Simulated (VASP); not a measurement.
# MoS2 (P1) in VASP: single point with PBE

Aim: the single point of MoS2 with PBE.

Program: VASP 6.6.1. These are calculated values, not measurements. Logs are shortened: lines on timing, memory, paths and dates and some standing lists are left out, and cuts for length are marked.

**1. The cell of the first run**

The typed cell holds 3 atoms: a = 6.472 Å, b = 6.448 Å, c = 6.460 Å, α = 27.82°, β = 29.09°, γ = 28.46°.

**2. Single point, PBE (shear xy strain +5.2%)**

INCAR

```
PREC = Accurate
ENCUT = 520
EDIFF = 1E-6
ISMEAR = -1
SIGMA = 0.02
LREAL = False
LASPH = True
NELM = 60
ALGO = Normal
ISIF = 2
LWAVE = False
LCHARG = True
GGA = PE
LELF = True
LVHAR = True
NBANDS = 20
```

KPOINTS

```
Automatic mesh
0
Gamma
  10 10 10
```

POSCAR

```
MoS2
1.0
    1.6116513780      0.9582701948      6.1939395993
   -1.5635300913      0.8749216812      6.1939395993
   -0.0481212867     -1.8331918760      6.1939395993
Mo S
1 2
Direct
   -0.0030666968      0.0034749028     -0.0004465888
    0.4187825203      0.4149573753      0.4172091260
    0.2509508432      0.2482343886      0.2499041295
```

Potentials or basis: VASP PAW PBE potentials, release 64 (Mo_sv, S).

The run is started by

```
$ cat potpaw_PBE.64/Mo_sv/POTCAR potpaw_PBE.64/S/POTCAR > POTCAR
$ mpirun -np 1 vasp_std > vasp.out
```

OUTCAR:

```text
PREC = Accurate
   ENCUT = 520
   EDIFF = 1E-6
   ISMEAR = -1
   LREAL = False
   LASPH = True
   NELM = 60
   ISIF = 2
   GGA = PE

 ion  position               nearest neighbor table
   1  0.997  0.003  1.000-   3 2.38   2 2.38   3 2.40   2 2.40   2 2.43   3 2.43
   2  0.419  0.415  0.417-   1 2.38   1 2.40   1 2.43
   3  0.251  0.248  0.250-   1 2.38   1 2.40   1 2.43

  LATTYP: Found a triclinic cell.
 ALAT       =     3.1762752302
 B/A-ratio  =     1.0224651711
 C/A-ratio  =     2.0300092268
 COS(alpha) =     0.0072966412
 COS(beta)  =     0.2388437377
 COS(gamma) =     0.5334509590

  Lattice vectors:

 A1 = (  -3.1751814693,  -0.0833485136,   0.0000000000)
 A2 = (  -1.6597726647,  -2.7914620708,   0.0000000000)
 A3 = (  -1.5635300913,   0.8749216812,   6.1939395993)

Analysis of symmetry for initial positions (statically):
=====================================================================
 Subroutine PRICEL returns:
 Original cell was already a primitive cell.

 Routine SETGRP: Setting up the symmetry group for a
 triclinic supercell.

 Subroutine GETGRP returns: Found  1 space group operations
 (whereof  1 operations were pure point group operations)
 out of a pool of  2 trial point group operations.

The static configuration has the point symmetry C_1 .

Analysis of symmetry for dynamics (positions and initial velocities):
=====================================================================
 Subroutine PRICEL returns:
 Original cell was already a primitive cell.

 Routine SETGRP: Setting up the symmetry group for a
 triclinic supercell.

 Subroutine GETGRP returns: Found  1 space group operations
 (whereof  1 operations were pure point group operations)
 out of a pool of  2 trial point group operations.

The dynamic configuration has the point symmetry C_1 .

 Subroutine INISYM returns: Found  1 space group operations
 (whereof  1 operations are pure point group operations),
 and found     1 'primitive' translations

----------------------------------------------------------------------------------------

                                     Primitive cell

  volume of cell :      54.0425

  direct lattice vectors                    reciprocal lattice vectors
     1.611651378  0.958270195  6.193939599     0.310383407  0.173684647  0.053816045
    -1.563530091  0.874921681  6.193939599    -0.319936181  0.190230536  0.053816045
    -0.048121287 -1.833191876  6.193939599     0.009552774 -0.363915184  0.053816045

  length of vectors
     6.471521436  6.447868024  6.459705556     0.359722647  0.376089063  0.367996852

  position of ions in fractional coordinates (direct lattice)
     0.996933303  0.003474903  0.999553411
     0.418782520  0.414957375  0.417209126
     0.250950843  0.248234389  0.249904130

  ion indices of the primitive-cell ions
   primitive index   ion index
                 1           1
                 2           2
                 3           3

----------------------------------------------------------------------------------------

 KPOINTS: Automatic mesh

Automatic generation of k-mesh.
 Grid dimensions read from file:
 generate k-points for:   10   10   10

 Generating k-lattice:

  Cartesian coordinates                     Fractional coordinates (reciprocal lattice)
     0.031038341  0.017368465  0.005381605     0.100000000  0.000000000  0.000000000
    -0.031993618  0.019023054  0.005381605     0.000000000  0.100000000 -0.000000000
     0.000955277 -0.036391518  0.005381605    -0.000000000 -0.000000000  0.100000000

  Length of vectors
     0.035972265  0.037608906  0.036799685

  Shift w.r.t. Gamma in fractional coordinates (k-lattice)
     0.000000000  0.000000000  0.000000000

 Subroutine IBZKPT returns following result:
 ===========================================

 Found    504 irreducible k-points:

 Following reciprocal coordinates:
            Coordinates               Weight
  0.000000  0.000000  0.000000      1.000000
  0.100000  0.000000  0.000000      2.000000
  0.200000  0.000000  0.000000      2.000000
  0.300000  0.000000  0.000000      2.000000
  0.400000  0.000000  0.000000      2.000000
  0.500000  0.000000  0.000000      1.000000
[... 16 lines left out ...]
 -0.400000  0.200000 -0.000000      2.000000
 -0.300000  0.200000 -0.000000      2.000000
 [... further k-points ...]
   k-points           NKPTS =    504   k-points in BZ     NKDIM =    504   number of bands    NBANDS=     20
   number of dos      NEDOS =    301   number of ions     NIONS =      3
   total plane-waves  NPLWV = 110592
   dimension x,y,z NGX =    48 NGY =   48 NGZ =   48
   dimension x,y,z NGXF=    96 NGYF=   96 NGZF=   96
   ions per type =               1   2
   NGX,Y,Z   is equivalent  to a cutoff of  12.33, 12.38, 12.35 a.u.
   NGXF,Y,Z  is equivalent  to a cutoff of  24.66, 24.75, 24.71 a.u.
 SYSTEM =  unknown system
   PREC   = accura    normal or accurate (medium, high low for compatibility)
   ISTART =      0    job   : 0-new  1-cont  2-samecut
   ICHARG =      2    charge: 1-file 2-atom 10-const
   ISPIN  =      1    spin polarized calculation?
   LNONCOLLINEAR =      F non collinear calculations
   LSORBIT =      F    spin-orbit coupling
   LASPH  =      T    aspherical Exc in radial PAW
   ENCUT  =  520.0 eV  38.22 Ry    6.18 a.u.  12.03 11.99 12.01*2*pi/ulx,y,z
   NELM   =     60;   NELMIN=  2; NELMDL= -5     # of ELM steps
   EDIFF  = 0.1E-05   stopping-criterion for ELM
   LREAL  =      F    real-space projection
   EDIFFG = 0.1E-04   stopping-criterion for IOM
   NSW    =      0    number of steps for IOM
   IBRION =     -1    ionic relax: 0-MD 1-quasi-New 2-CG
   NFREE  =      0    steps in history (QN), initial steepest desc. (CG)
   ISIF   =      2    stress and relaxation
   ISYM   =      2    0-nonsym 1-usesym 2-fastsym
   POTIM  = 0.5000    time-step for ionic-motion
   TEBEG  =    0.0;   TEEND  =   0.0 temperature during run
   PSTRESS=    0.0 pullay stress
   NELECT =      26.0000    total number of electrons
   NUPDOWN=      -1.0000    fix difference up-down
   EMIN   =  10.00;   EMAX   =-10.00  energy-range for DOS
   EFERMI =   0.00;   METHOD = LEGACY
   ISMEAR =    -1;   SIGMA  =   0.02  broadening in eV -4-tet -1-fermi 0-gaus
   EFERMI_NEDOS =   21; number of points for ismear=-14 and -15
   IALGO  =     38    algorithm
   IMIX   =      4    mixing-type and parameters
     AMIX     =   0.40;   BMIX     =  1.00
     AMIX_MAG =   1.60;   BMIX_MAG =  1.00
  volume/ion in A,a.u.               =      18.01       121.57
  Fermi-wavevector in a.u.,A,eV,Ry     =   1.282786  2.424114 22.388925  1.645540
  Thomas-Fermi vector in A             =   2.415077
   LORBIT       =      0    0 simple, 1 ext, 2 COOP (PROOUT), +10 PAW based schemes
   GGA     = PE    functional components
   LHFCALC =     F    Hartree Fock is set to
   AEXX    =    0.0000 exact exchange contribution
   IVDW    =     0    specifies the selected vdW correction
   LEPSILON=     F    determine dielectric tensor
   LRPA    =     F    only Hartree local field effects (RPA)
 non-spin polarized calculation
  energy-cutoff  :      520.00
  volume of cell :       54.04
 maximum number of plane-waves:      1479
   NGX = 23   NGY = 23   NGZ = 23

 number of electron      25.9999998 magnetization

 Free energy of the ion-electron system (eV)
  ---------------------------------------------------
  ext. energy  EPLUGINS =         0.00000000
  ---------------------------------------------------
  free energy    TOTEN  =       -21.77546426 eV

  energy without entropy =      -21.77546426  energy(sigma->0) =      -21.77546426

 E-fermi :   7.8416     XC(G=0): -10.7493

 val. band max:        7.3922701653   @ k =   0.5000   0.5000   0.5000
 cond. band min:       8.3820438083   @ k =   0.0000  -0.2000   0.2000
 fundamental gap:      0.9897736430
 Fermi energy:         7.8416379760

 k-point     1 :       0.0000    0.0000    0.0000
  band No.  band energies     occupation
      1     -54.1206      2.00000
      2     -28.2737      2.00000
      3     -28.0969      2.00000
      4     -28.0114      2.00000
      5      -7.5567      2.00000
      6      -5.9118      2.00000
[... 12 lines left out ...]
     19      15.5445      0.00000
     20      15.8800      0.00000

 k-point     2 :       0.1000    0.0000    0.0000
  band No.  band energies     occupation
      1     -54.1174      2.00000
      2     -28.2671      2.00000
      3     -28.1301      2.00000
      4     -28.0199      2.00000
      5      -7.4127      2.00000
      6      -5.8711      2.00000
[... 12 lines left out ...]
     19      15.9569      0.00000
     20      16.1504      0.00000

 k-point     3 :       0.2000    0.0000    0.0000
  band No.  band energies     occupation
      1     -54.1089      2.00000
      2     -28.2496      2.00000
      3     -28.2184      2.00000
      4     -28.0395      2.00000
      5      -7.0120      2.00000
      6      -5.7587      2.00000
[... 12 lines left out ...]
     19      15.9705      0.00000
     20      16.4216      0.00000

 k-point     4 :       0.3000    0.0000    0.0000
  band No.  band energies     occupation
      1     -54.0984      2.00000
      2     -28.3274      2.00000
      3     -28.2279      2.00000
      4     -28.0622      2.00000
      5      -6.4531      2.00000
      6      -5.6069      2.00000
[... 12 lines left out ...]
     19      15.0831      0.00000
     20      15.5905      0.00000

 k-point     5 :       0.4000    0.0000    0.0000
  band No.  band energies     occupation
      1     -54.0899      2.00000
      2     -28.4145      2.00000
      3     -28.2103      2.00000
      4     -28.0801      2.00000
      5      -5.9213      2.00000
      6      -5.4736      2.00000
[... 12 lines left out ...]
     19      14.5826      0.00000
     20      15.0944      0.00000

 k-point     6 :       0.5000    0.0000    0.0000
  band No.  band energies     occupation
      1     -54.0867      2.00000
      2     -28.4475      2.00000
      3     -28.2035      2.00000
      4     -28.0868      2.00000
      5      -5.6871      2.00000
      6      -5.4229      2.00000
[... 12 lines left out ...]
     19      14.5081      0.00000
     20      14.9304      0.00000

 k-point     7 :      -0.0000    0.1000    0.0000
  band No.  band energies     occupation
      1     -54.1163      2.00000
      2     -28.2656      2.00000
      3     -28.1093      2.00000
      4     -28.0503      2.00000
      5      -7.3966      2.00000
      6      -5.8554      2.00000
[... 12 lines left out ...]
     19      15.9268      0.00000
     20      16.2316      0.00000
[... 277 lines left out ...]
 k-point    20 :       0.3000    0.2000    0.0000
  band No.  band energies     occupation
      1     -54.1003      2.00000
      2     -28.2584      2.00000
      3     -28.2331      2.00000
      4     -28.1011      2.00000
      5      -6.6050      2.00000
      6      -5.6775      2.00000
[... 12 lines left out ...]
     19      15.8919      0.00000
     20      16.4989      0.00000

 k-point    21 :       0.4000    0.2000    0.0000
  band No.  band energies     occupation
      1     -54.0918      2.00000
      2     -28.3250      2.00000
      3     -28.2156      2.00000
      4     -28.1411      2.00000
      5      -6.1191      2.00000
      6      -5.5321      2.00000
[... 12 lines left out ...]
     19      15.7173      0.00000
     20      16.5197      0.00000

 k-point    22 :       0.5000    0.2000    0.0000
  band No.  band energies     occupation
      1     -54.0844      2.00000
      2     -28.3780      2.00000
      3     -28.2006      2.00000
      4     -28.1782      2.00000
      5      -5.6670      2.00000
      6      -5.3784      2.00000
[... 12 lines left out ...]
     19      15.8488      0.00000
     20      16.4693      0.00000

 k-point    23 :      -0.4000    0.2000   -0.0000
  band No.  band energies     occupation
      1     -54.0810      2.00000
      2     -28.4033      2.00000
      3     -28.1939      2.00000
      4     -28.1927      2.00000
      5      -5.4661      2.00000
      6      -5.2937      2.00000
[... 12 lines left out ...]
     19      16.0060      0.00000
     20      16.4969      0.00000

 k-point    24 :      -0.3000    0.2000   -0.0000
  band No.  band energies     occupation
      1     -54.0828      2.00000
      2     -28.3896      2.00000
      3     -28.1981      2.00000
      4     -28.1810      2.00000
      5      -5.6533      2.00000
      6      -5.3122      2.00000
[... 12 lines left out ...]
     19      15.5964      0.00000
     20      16.5614      0.00000

 [... further k-points ...]
[... 5 lines left out ...]
  --------------------------------------------------------------------------------------
  -------------------------------------------------------------------------------------
  Total        0.6798830      0.8238914      1.0475624     -1.4329760      0.0017117     -0.0586210
  in kB       20.1562368     24.4255992     31.0566870    -42.4828996      0.0507452     -1.7379133
  external PRESSURE =      25.2128410 kB  Pullay stress =       0.0000000 kB

 VOLUME and BASIS-vectors are now :
 -----------------------------------------------------------------------------
  energy-cutoff  :      520.00
  volume of cell :       54.04
      direct lattice vectors                 reciprocal lattice vectors
     1.611651378  0.958270195  6.193939599     0.310383407  0.173684647  0.053816045
    -1.563530091  0.874921681  6.193939599    -0.319936181  0.190230536  0.053816045
    -0.048121287 -1.833191876  6.193939599     0.009552774 -0.363915184  0.053816045

 POSITION                                       TOTAL-FORCE (eV/Angst)
 -----------------------------------------------------------------------------------
      1.55318     -0.87400     12.38764        -0.032350      0.000088      0.001945
      0.00606     -0.00046      7.74830         0.014481      0.000067      0.091331
      0.00430     -0.00046      4.63981         0.017870     -0.000156     -0.093276
 -----------------------------------------------------------------------------------
    total drift:                               -0.000034     -0.000025      0.000009

  FREE ENERGIE OF THE ION-ELECTRON SYSTEM (eV)
  ---------------------------------------------------
  free  energy   TOTEN  =       -21.7754642640 eV

  energy  without entropy=      -21.7754642640  energy(sigma->0) =      -21.77546426
```

Run time: 25 min. Hardware: 1 thread of Intel Xeon Platinum 8259CL at 2.50GHz (Skylake/Cascade Lake), shared host; peak memory 0.69 GiB.

What came out:

```
Free energy            : -21.7755 eV
Pressure               : 2.5 GPa
Largest force          : 0.095 eV/Å
Band gap on the k mesh : 0.99 eV (least direct gap 1.79 eV)
```

Forces in eV/Å, atoms in the order of the input:
```
Mo  -0.032  0.000  0.002
S    0.014  0.000  0.091
S    0.018  0.000 -0.093
```

Caveat: the cell differs from its parent crystal (shear xy strain +5.2%). A k mesh can miss the band edges.
